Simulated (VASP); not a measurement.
# RbBr (P1) in VASP: a series of runs

The runs below take RbBr through single point, with PBE.

Everything below comes from runs of VASP 6.6.1. Logs are shortened: lines on timing, memory, paths and dates and some standing lists are left out, and cuts for length are marked.

## (1) The cell of the first run

The typed cell holds 8 atoms: a = 7.262 Å, b = 7.262 Å, c = 7.262 Å, α = 109.47°, β = 109.47°, γ = 109.47°.

## (2) Single point, PBE (atoms moved at random)

File INCAR:

```
SYSTEM = RbBr
  PREC = Accurate
  ENCUT = 520
  EDIFF = 1E-6
  ISMEAR = 0
  SIGMA = 0.05
  LREAL = .FALSE.
  LASPH = .TRUE.
  NELM = 100
  ALGO = Normal
  ISIF = 2
  LWAVE = .FALSE.
  LCHARG = .TRUE.
  GGA = PE
  LELF = .TRUE.
  LVHAR = .TRUE.
  NBANDS = 42
```

File KPOINTS:

```
regular mesh
0
G
  4 4 4
  0 0 0
```

File POSCAR:

```
RbBr
1.0
   -4.1929010518      4.1929010518      4.1929010518
    4.1929010518     -4.1929010518      4.1929010518
    4.1929010518      4.1929010518     -4.1929010518
Rb Br
4 4
Direct
    0.5053702315      0.5002773605      0.0073733230
    0.0175173090      0.0035482175      0.0052180579
   -0.0003743542      0.5007517922      0.4849468233
    0.4978846940     -0.0018476829      0.5086362990
    0.4966290116      0.5011271208      0.4953899899
   -0.0060486624      0.0072340436      0.4946485838
    0.0000684189      0.4903847498      0.0063628754
    0.4889533516     -0.0014756015     -0.0025759522
```

Potentials or basis: VASP PAW PBE potentials, release 64 (Rb_sv, Br).

Launch:

```bash
$ cat potpaw_PBE.64/Rb_sv/POTCAR potpaw_PBE.64/Br/POTCAR > POTCAR
$ mpirun -np 1 vasp_std > vasp.out
```

OUTCAR:

```text
SYSTEM = RbBr
   PREC = Accurate
   ENCUT = 520
   EDIFF = 1E-6
   ISMEAR = 0
   LREAL = .FALSE.
   LASPH = .TRUE.
   NELM = 100
   ISIF = 2
   GGA = PE

 ion  position               nearest neighbor table
   1  0.505  0.500  0.007-   5 3.56   8 3.58   6 3.59   7 3.62   7 3.64   6 3.68   8 3.68   5 3.70
                             3 4.07   2 4.12   4 4.17   4 4.22   2 4.27   3 4.31
   2  0.018  0.004  0.005-   8 3.46   5 3.55   7 3.58   6 3.61   6 3.66   7 3.69   5 3.71   8 3.81
                             1 4.12   4 4.15   3 4.17   3 4.22   4 4.24   1 4.27   4 5.79
   3  1.000  0.501  0.485-   7 3.45   5 3.58   6 3.60   8 3.63   8 3.63   6 3.67   5 3.68   7 3.81
                             1 4.07   4 4.08   2 4.17   2 4.22   4 4.31   1 4.31   4 5.79
   4  0.498  0.998  0.509-   8 3.57   5 3.58   7 3.61   6 3.62   6 3.65   7 3.65   5 3.69   8 3.69
                             3 4.08   2 4.15   1 4.17   1 4.22   2 4.24   3 4.31   3 5.79   2 5.79
   5  0.497  0.501  0.495-   2 3.55   1 3.56   4 3.58   3 3.58   3 3.68   4 3.69   1 3.70   2 3.71

   6  0.994  0.007  0.495-   1 3.59   3 3.60   2 3.61   4 3.62   4 3.65   2 3.66   3 3.67   1 3.68

   7  0.000  0.490  0.006-   3 3.45   2 3.58   4 3.61   1 3.62   1 3.64   4 3.65   2 3.69   3 3.81

   8  0.489  0.999  0.997-   2 3.46   4 3.57   1 3.58   3 3.63   3 3.63   1 3.68   4 3.69   2 3.81

  LATTYP: Found a body centered cubic cell.
 ALAT       =     8.3858021036

  Lattice vectors:

 A1 = (  -4.1929010518,   4.1929010518,   4.1929010518)
 A2 = (   4.1929010518,  -4.1929010518,   4.1929010518)
 A3 = (   4.1929010518,   4.1929010518,  -4.1929010518)

Analysis of symmetry for initial positions (statically):
=====================================================================
 Subroutine PRICEL returns:
 Original cell was already a primitive cell.

 Routine SETGRP: Setting up the symmetry group for a
 body centered cubic supercell.

 Subroutine GETGRP returns: Found  1 space group operations
 (whereof  1 operations were pure point group operations)
 out of a pool of 48 trial point group operations.

The static configuration has the point symmetry C_1 .

Analysis of symmetry for dynamics (positions and initial velocities):
=====================================================================
 Subroutine PRICEL returns:
 Original cell was already a primitive cell.

 Routine SETGRP: Setting up the symmetry group for a
 body centered cubic supercell.

 Subroutine GETGRP returns: Found  1 space group operations
 (whereof  1 operations were pure point group operations)
 out of a pool of 48 trial point group operations.

The dynamic configuration has the point symmetry C_1 .

 Subroutine INISYM returns: Found  1 space group operations
 (whereof  1 operations are pure point group operations),
 and found     1 'primitive' translations

----------------------------------------------------------------------------------------

                                     Primitive cell

  volume of cell :     294.8518

  direct lattice vectors                    reciprocal lattice vectors
    -4.192901052  4.192901052  4.192901052     0.000000000  0.119249177  0.119249177
     4.192901052 -4.192901052  4.192901052     0.119249177  0.000000000  0.119249177
     4.192901052  4.192901052 -4.192901052     0.119249177  0.119249177  0.000000000

  length of vectors
     7.262317653  7.262317653  7.262317653     0.168643804  0.168643804  0.168643804

  position of ions in fractional coordinates (direct lattice)
     0.505370232  0.500277361  0.007373323
     0.017517309  0.003548217  0.005218058
     0.999625646  0.500751792  0.484946823
     0.497884694  0.998152317  0.508636299
     0.496629012  0.501127121  0.495389990
     0.993951338  0.007234044  0.494648584
     0.000068419  0.490384750  0.006362875
     0.488953352  0.998524399  0.997424048

  ion indices of the primitive-cell ions
   primitive index   ion index
                 1           1
                 2           2
                 3           3
                 4           4
                 5           5
                 6           6
                 7           7
                 8           8

----------------------------------------------------------------------------------------

 KPOINTS: regular mesh

Automatic generation of k-mesh.
 Grid dimensions read from file:
 generate k-points for:    4    4    4

 Generating k-lattice:

  Cartesian coordinates                     Fractional coordinates (reciprocal lattice)
     0.000000000  0.029812294  0.029812294     0.250000000  0.000000000  0.000000000
     0.029812294  0.000000000  0.029812294     0.000000000  0.250000000  0.000000000
     0.029812294  0.029812294  0.000000000     0.000000000  0.000000000  0.250000000

  Length of vectors
     0.042160951  0.042160951  0.042160951

  Shift w.r.t. Gamma in fractional coordinates (k-lattice)
     0.000000000  0.000000000  0.000000000

 Subroutine IBZKPT returns following result:
 ===========================================

 Found     36 irreducible k-points:

 Following reciprocal coordinates:
            Coordinates               Weight
  0.000000  0.000000  0.000000      1.000000
  0.250000  0.000000  0.000000      2.000000
  0.000000  0.250000  0.000000      2.000000
  0.000000  0.000000  0.250000      2.000000
  0.250000  0.000000 -0.250000      2.000000
  0.250000 -0.250000  0.000000      2.000000
[... 16 lines left out ...]
  0.000000  0.500000 -0.250000      2.000000
 -0.250000  0.500000 -0.250000      2.000000
 [... further k-points ...]
   k-points           NKPTS =     36   k-points in BZ     NKDIM =     36   number of bands    NBANDS=     42
   number of dos      NEDOS =    301   number of ions     NIONS =      8
   total plane-waves  NPLWV = 157464
   dimension x,y,z NGX =    54 NGY =   54 NGZ =   54
   dimension x,y,z NGXF=   108 NGYF=  108 NGZF=  108
   ions per type =               4   4
   NGX,Y,Z   is equivalent  to a cutoff of  12.36, 12.36, 12.36 a.u.
   NGXF,Y,Z  is equivalent  to a cutoff of  24.72, 24.72, 24.72 a.u.
 SYSTEM =  RbBr
   PREC   = accura    normal or accurate (medium, high low for compatibility)
   ISTART =      0    job   : 0-new  1-cont  2-samecut
   ICHARG =      2    charge: 1-file 2-atom 10-const
   ISPIN  =      1    spin polarized calculation?
   LNONCOLLINEAR =      F non collinear calculations
   LSORBIT =      F    spin-orbit coupling
   LASPH  =      T    aspherical Exc in radial PAW
   ENCUT  =  520.0 eV  38.22 Ry    6.18 a.u.  13.50 13.50 13.50*2*pi/ulx,y,z
   NELM   =    100;   NELMIN=  2; NELMDL= -5     # of ELM steps
   EDIFF  = 0.1E-05   stopping-criterion for ELM
   LREAL  =      F    real-space projection
   EDIFFG = 0.1E-04   stopping-criterion for IOM
   NSW    =      0    number of steps for IOM
   IBRION =     -1    ionic relax: 0-MD 1-quasi-New 2-CG
   NFREE  =      0    steps in history (QN), initial steepest desc. (CG)
   ISIF   =      2    stress and relaxation
   ISYM   =      2    0-nonsym 1-usesym 2-fastsym
   POTIM  = 0.5000    time-step for ionic-motion
   TEBEG  =    0.0;   TEEND  =   0.0 temperature during run
   PSTRESS=    0.0 pullay stress
   NELECT =      64.0000    total number of electrons
   NUPDOWN=      -1.0000    fix difference up-down
   EMIN   =  10.00;   EMAX   =-10.00  energy-range for DOS
   EFERMI =   0.00;   METHOD = LEGACY
   ISMEAR =     0;   SIGMA  =   0.05  broadening in eV -4-tet -1-fermi 0-gaus
   EFERMI_NEDOS =   21; number of points for ismear=-14 and -15
   IALGO  =     38    algorithm
   IMIX   =      4    mixing-type and parameters
     AMIX     =   0.40;   BMIX     =  1.00
     AMIX_MAG =   1.60;   BMIX_MAG =  1.00
  volume/ion in A,a.u.               =      36.86       248.72
  Fermi-wavevector in a.u.,A,eV,Ry     =   0.983861  1.859227 13.170189  0.967982
  Thomas-Fermi vector in A             =   2.115050
   LORBIT       =      0    0 simple, 1 ext, 2 COOP (PROOUT), +10 PAW based schemes
   GGA     = PE    functional components
   LHFCALC =     F    Hartree Fock is set to
   AEXX    =    0.0000 exact exchange contribution
   IVDW    =     0    specifies the selected vdW correction
   LEPSILON=     F    determine dielectric tensor
   LRPA    =     F    only Hartree local field effects (RPA)
 non-spin polarized calculation
 Gauss-broadening in eV      SIGMA  =   0.05
  energy-cutoff  :      520.00
  volume of cell :      294.85
 maximum number of plane-waves:      7992
   NGX = 27   NGY = 27   NGZ = 27

 number of electron      64.0000000 magnetization

 Free energy of the ion-electron system (eV)
  ---------------------------------------------------
  ext. energy  EPLUGINS =         0.00000000
  ---------------------------------------------------
  free energy    TOTEN  =       -23.98943187 eV

  energy without entropy =      -23.98943187  energy(sigma->0) =      -23.98943187

 E-fermi :  -0.6715     XC(G=0):  -7.7220

 val. band max:       -0.8913618865   @ k =   0.0000   0.0000   0.0000
 cond. band min:       3.0380584136   @ k =   0.0000   0.0000   0.0000
 fundamental gap:      3.9294203000
 Fermi energy:        -0.6714887433

 k-point     1 :       0.0000    0.0000    0.0000
  band No.  band energies     occupation
      1     -26.0660      2.00000
      2     -26.0398      2.00000
      3     -26.0300      2.00000
      4     -26.0230      2.00000
      5     -13.4336      2.00000
      6     -13.2739      2.00000
[... 34 lines left out ...]
     41       5.2994      0.00000
     42       7.0272      0.00000

 k-point     2 :       0.2500    0.0000    0.0000
  band No.  band energies     occupation
      1     -26.0618      2.00000
      2     -26.0406      2.00000
      3     -26.0334      2.00000
      4     -26.0231      2.00000
      5     -13.4273      2.00000
      6     -13.3140      2.00000
[... 979 lines left out ...]
     41       6.5639      0.00000
     42       6.8034      0.00000

 k-point    24 :      -0.2500    0.5000   -0.2500
  band No.  band energies     occupation
      1     -26.0557      2.00000
      2     -26.0439      2.00000
      3     -26.0353      2.00000
      4     -26.0237      2.00000
      5     -13.4049      2.00000
      6     -13.3458      2.00000
[... 34 lines left out ...]
     41       6.5664      0.00000
     42       6.8090      0.00000

 [... further k-points ...]

------------------------ aborting loop because EDIFF is reached ----------------------------------------

  FORCE on cell =-STRESS in cart. coord.  units (eV):
  Direction    XX          YY          ZZ          XY          YZ          ZX
  --------------------------------------------------------------------------------------
  -------------------------------------------------------------------------------------
  Total        0.2518249      0.2772082      0.2674927      0.0097976     -0.0030197     -0.0912532
  in kB        1.3683757      1.5063047      1.4535122      0.0532386     -0.0164086     -0.4958551
  external PRESSURE =       1.4427308 kB  Pullay stress =       0.0000000 kB

 VOLUME and BASIS-vectors are now :
 -----------------------------------------------------------------------------
  energy-cutoff  :      520.00
  volume of cell :      294.85
      direct lattice vectors                 reciprocal lattice vectors
    -4.192901052  4.192901052  4.192901052     0.000000000  0.119249177  0.119249177
     4.192901052 -4.192901052  4.192901052     0.119249177  0.000000000  0.119249177
     4.192901052  4.192901052 -4.192901052     0.119249177  0.119249177  0.000000000

 POSITION                                       TOTAL-FORCE (eV/Angst)
 -----------------------------------------------------------------------------------
      0.00956      0.05227      4.18567         0.013046     -0.104594      0.041462
     -0.03669      0.08045      0.06645         0.004078     -0.080111     -0.099796
     -0.05839      4.12506      4.25760         0.066052      0.076191     -0.108876
      4.23023      0.03509      4.14007        -0.012553     -0.012093      0.070186
      2.09598      2.05826      2.10637         0.021106      0.122358      0.020400
     -2.06320      6.21122      2.12386        -0.036833      0.052255     -0.005802
      2.08253     -2.02917      2.02974         0.002691     -0.098347      0.073196
      6.31868      2.04552      2.05475        -0.057586      0.044340      0.009230
 -----------------------------------------------------------------------------------
    total drift:                               -0.000076      0.000046      0.000028

  FREE ENERGIE OF THE ION-ELECTRON SYSTEM (eV)
  ---------------------------------------------------
  free  energy   TOTEN  =       -23.9894318717 eV

  energy  without entropy=      -23.9894318717  energy(sigma->0) =      -23.98943187
```

It took 4.4 min on 1 thread of Intel Xeon 6975P-C (Granite Rapids), shared host; peak memory 0.59 GiB.

Results:

```
Free energy            : -23.9894 eV
Pressure               : 0.1 GPa
Largest force          : 0.148 eV/Å
Band gap on the k mesh : 3.93 eV
```

Forces on the atoms (eV/Å):
```
Rb   0.013 -0.105  0.041
Rb   0.004 -0.080 -0.100
Rb   0.066  0.076 -0.109
Rb  -0.013 -0.012  0.070
Br   0.021  0.122  0.020
Br  -0.037  0.052 -0.006
Br   0.003 -0.098  0.073
Br  -0.058  0.044  0.009
```

Caveat: the cell differs from its parent crystal (atoms moved at random).

## (3) Single point, PBE

File INCAR:

```
SYSTEM = RbBr
PREC = Accurate
ENCUT = 520
EDIFF = 1E-7
ISMEAR = 0
SIGMA = 0.05
LREAL = .False.
LASPH = .True.
NELM = 80
ALGO = Normal
ISIF = 2
LWAVE = .False.
LCHARG = .False.
GGA = PE
NBANDS = 42
```

File KPOINTS:

```
Automatic mesh
0
Gamma
  4 4 4
  0 0 0
```

File POSCAR:

```
RbBr
1.0
   -4.1947111889      4.1960229769      4.1948001679
    4.1968052640     -4.1956025600      4.1964738262
    4.1945392983      4.1954306694     -4.1943797510
Rb Br
4 4
Direct
    0.4998476880      0.5003614584      0.0000134969
    0.0003037104     -0.0002159177     -0.0000737868
   -0.0003363649      0.4996484505      0.4994891161
    0.5001299338      0.0001870787      0.5004873325
    0.5006550531      0.5003383327      0.5003716755
   -0.0000061076      0.0003021448      0.4996660409
    0.0000388057      0.4996681399      0.0003216635
    0.4993672815     -0.0002896873     -0.0002755386
```

Potentials or basis: VASP PAW PBE potentials, release 64 (Rb_sv, Br).

Launch:

```bash
$ cat potpaw_PBE.64/Rb_sv/POTCAR potpaw_PBE.64/Br/POTCAR > POTCAR
$ mpirun -np 1 vasp_std > vasp.out
```

Wall time 4.5 min (1 thread of Intel Xeon 6975P-C (Granite Rapids), shared host); peak memory 0.58 GiB.

It converged, with:

```yaml
Free_energy: -24.0213 eV
Pressure: 0.0 GPa
Band_gap_on_the_k_mesh: 3.92 eV
```

Levels at points of the mesh, in eV from the valence-band top:
```tsv
k point	band 28	band 29	band 30	band 31	band 32	band 33	band 34	band 35	band 36	band 37
(0.00, 0.00, 0.00)	-0.15	-0.15	0.00	0.00	0.00	3.92	5.29	5.29	5.29	5.63
(0.50, 0.00, 0.00)	-0.64	-0.55	-0.55	-0.14	-0.14	5.73	5.73	6.45	6.45	6.66
(0.00, 0.50, 0.00)	-0.64	-0.55	-0.55	-0.14	-0.14	5.73	5.73	6.45	6.45	6.66
(0.50, 0.50, 0.00)	-0.64	-0.55	-0.55	-0.14	-0.14	5.73	5.73	6.45	6.45	6.66
(0.00, 0.00, 0.50)	-0.64	-0.55	-0.55	-0.14	-0.14	5.73	5.73	6.45	6.45	6.66
(0.50, 0.00, 0.50)	-0.64	-0.55	-0.55	-0.14	-0.14	5.73	5.73	6.46	6.46	6.66
(0.00, 0.50, 0.50)	-0.64	-0.55	-0.55	-0.14	-0.14	5.73	5.73	6.45	6.45	6.66
(0.50, 0.50, 0.50)	-0.20	-0.20	-0.20	-0.20	-0.20	6.87	6.87	6.87	6.87	6.87
```
